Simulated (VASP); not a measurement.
Runs of VASP 6.6.1 on InAs. The structure is that of space group Fm-3m (No. 225), or close to it. The cells are those of the table. 

| cell | gap on the mesh (eV) | pressure (GPa) |
| --- | --- | --- |
| a = 3.910 Å, angles 60.0°, 2 atoms | none | (a) |
| a = 4.073 Å, angles 60.0°, 2 atoms | none | -2.5 |
| a = 4.020 Å, angles 60.0°, 2 atoms | none | 0.1 |
| a = 3.852 Å, angles 60.0°, 2 atoms | none | (b) |
| a = 3.732 Å, angles 60.0°, 2 atoms | none | 27.6 |

Alike in all rows: task single point; level r2SCAN; potentials or basis VASP PAW PBE potentials, release 64 (In_d, As); no spin polarisation; k mesh 14 × 14 × 14; cutoff (eV) 520; smearing gaussian 0.05 eV.

Q: Fill in the values left out.

A: (a) 7.5; (b) 12.7.

Caveats: the PAW data sets were made with another functional, which shifts forces and pressure a little; spin-orbit coupling is left out, which moves the levels of the heavy elements; the cell stands under pressure (at least some runs).

A k mesh can miss the band edges, and the runs leave out spin-orbit coupling on As, In.

A gap of «none» marks levels without a gap at the run's occupations.

Cost: 5 timed runs behind this (r2SCAN single point; inputs of 2 atoms) needed 94 s to 2.6 min of wall time each (median 1.8 min), on one MPI rank of Intel Xeon 6975P-C (Granite Rapids). Launch command: `mpirun -np 1 vasp_std > vasp.out`. The hosts were shared with other jobs, which can slow a run.
